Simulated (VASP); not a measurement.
RaS4C2H2, 9 atoms in the cell. The cell holds a molecule in a box, 9 atoms: a = 11.190 Å, b = 11.190 Å, c = 18.160 Å, α = 90.00°, β = 90.00°, γ = 90.00°. 

```yaml
Program: VASP 6.6.1
Task: single point
Functional: PBE
Potentials_or_basis: VASP PAW PBE potentials, release 64 (Ra_sv, S, C, H)
Cutoff: 520 eV
k_mesh: 1 × 1 × 1
Occupations: gaussian, width 0.01 eV
Spin: no spin polarisation
Dipole_correction: no
Further_INCAR_settings: ALGO = Normal; EDIFF = 1e-06; NBANDS = 32; NELMDL = -8
```

Potentials or basis: VASP PAW PBE potentials, release 64 (Ra_sv, S, C, H).

Run with:

```console
$ cat potpaw_PBE.64/Ra_sv/POTCAR potpaw_PBE.64/S/POTCAR potpaw_PBE.64/C/POTCAR potpaw_PBE.64/H/POTCAR > POTCAR
$ mpirun -np 1 vasp_gam > vasp.out
```

Hardware: 1 thread of Intel(R) Xeon(R) Platinum 8259CL CPU @ 2.50GHz (Skylake/Cascade Lake), with other jobs on the host.

Q: Estimate the wall time of this run.

A: Wall time 7 min on 1 thread of Intel(R) Xeon(R) Platinum 8259CL CPU @ 2.50GHz (Skylake/Cascade Lake), on a shared host, peak memory 1.7 GiB. Counts: scf iterations 31, k points 1.
